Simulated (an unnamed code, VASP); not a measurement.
Two plane-wave programs on Cl

Contents of INCAR:

```
SYSTEM = Cl
PREC = Accurate
ENCUT = 500
EDIFF = 1E-7
ISMEAR = 0
SIGMA = 0.1
LREAL = .False.
LASPH = .True.
NELM = 120
ALGO = Normal
ISIF = 3
LWAVE = .False.
LCHARG = .False.
GGA = PS
IBRION = 2
NSW = 100
EDIFFG = -0.01
GGA_COMPAT = .False.
NELMIN = 4
```

Contents of KPOINTS:

```
regular mesh
0
Gamma
  12 12 10
  0 0 0
```

File POSCAR:

```
Cl
1.0
    4.4579584034      0.0000000000      0.0000000000
   -2.2289792017      3.8607052264      0.0000000000
    0.0000000000      0.0000000000      5.0577030382
Cl
3
Direct
    0.2254000000      0.0000000000      0.3333333333
    0.0000000000      0.2254000000      0.6666666667
    0.7746000000      0.7746000000      0.0000000000
```

Input for the unnamed code:

```yaml
crystal:
  lattice:
    - [4.4579584034, 0.0, 0.0]
    - [-2.2289792017, 3.8607052264, 0.0]
    - [0.0, 0.0, 5.0577030382]
  atoms:
    - { symbol: Cl, position: [0.2254, 0.0, 0.3333333333] }
    - { symbol: Cl, position: [0.0, 0.2254, 0.6666666667] }
    - { symbol: Cl, position: [0.7746, 0.7746, 0.0] }
basis:
  ecutwfc: 420
kpoints:
  mp_grid: { grid: [12, 12, 10] }
hamiltonian:
  xc: pbesol
scf:
  occupations: { method: gaussian, width: 0.1 }
output:
  forces: true
  stress: true
  eigenvalues: true
relax:
  adjacent_minimum: "off"
  f_tol: 0.01
  max_steps: 80
  cell: { stress_tol: 0.05 }
```

Alike in both runs: task relaxation of cell and atoms; functional PBEsol; k mesh 12 × 12 × 10; occupations gaussian, width 0.1 eV; no spin polarisation.

|  | VASP | unnamed code |
| --- | --- | --- |
| version | VASP 6.6.1 | unnamed code |
| potentials or method | VASP PAW PBE potentials, release 64 (Cl) | scalar-relativistic, plane waves, PAW |
| plane-wave cutoff (eV) | 500 | 420 |
| valence electrons in the cell | 21 | 21 |

```csv
,VASP,unnamed code,unnamed code less VASP
"gap on the k mesh at the Fermi level, each at its own relaxed structure (eV)",none,none,-
relaxed volume (Å³/atom),31.67,31.37,-0.305
relaxed length of the cell vector where the two differ most in proportion (Å),4.094,4.074,-0.0203
```

VASP's potentials were made for PBE, not for PBEsol. A gap of «none» marks a metal or a gap that the smearing closes.
